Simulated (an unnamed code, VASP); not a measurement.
**Two plane-wave programs on Ca**

```
CELL_PARAMETERS angstrom
0.00000 2.40613 2.40613
2.40613 0.00000 2.40613
2.40613 2.40613 0.00000
ATOMIC_POSITIONS crystal
Ca 0.00000 0.00000 0.00000
```

Alike in both runs: task relaxation of cell and atoms; functional PBE; k mesh 6 × 6 × 6; collinear spin.

|  | VASP | unnamed code |
| --- | --- | --- |
| version | VASP 6.6.1 | unnamed code |
| potentials or method | VASP PAW PBE potentials, release 64 (Ca_sv), cutoff 500 eV | PAW plane waves |
| occupations | fermi-dirac, width 0.1 eV | fermi-dirac |
| valence electrons in the cell | 10 | 10 |

|  | VASP | unnamed code | unnamed code less VASP |
| --- | --- | --- | --- |
| gap on the k mesh at the Fermi level, each at its own relaxed structure (eV) | none | none | - |
| net moment per atom (μB) | 0.00 | 0.00 | 0.000 |
| relaxed volume (Å³/atom) | 42.08 | 42.10 | +0.015 |
| relaxed cell length with the largest relative difference (Å) | 3.904 | 3.905 | +0.0005 |

A gap of «none» marks a metal or a gap that the smearing closes. The unnamed code's warnings: seeded moment not kept.

The k mesh is coarse, so the values compare programs but aren't converged. Noted on VASP's run: the volume moved by over 15 %.
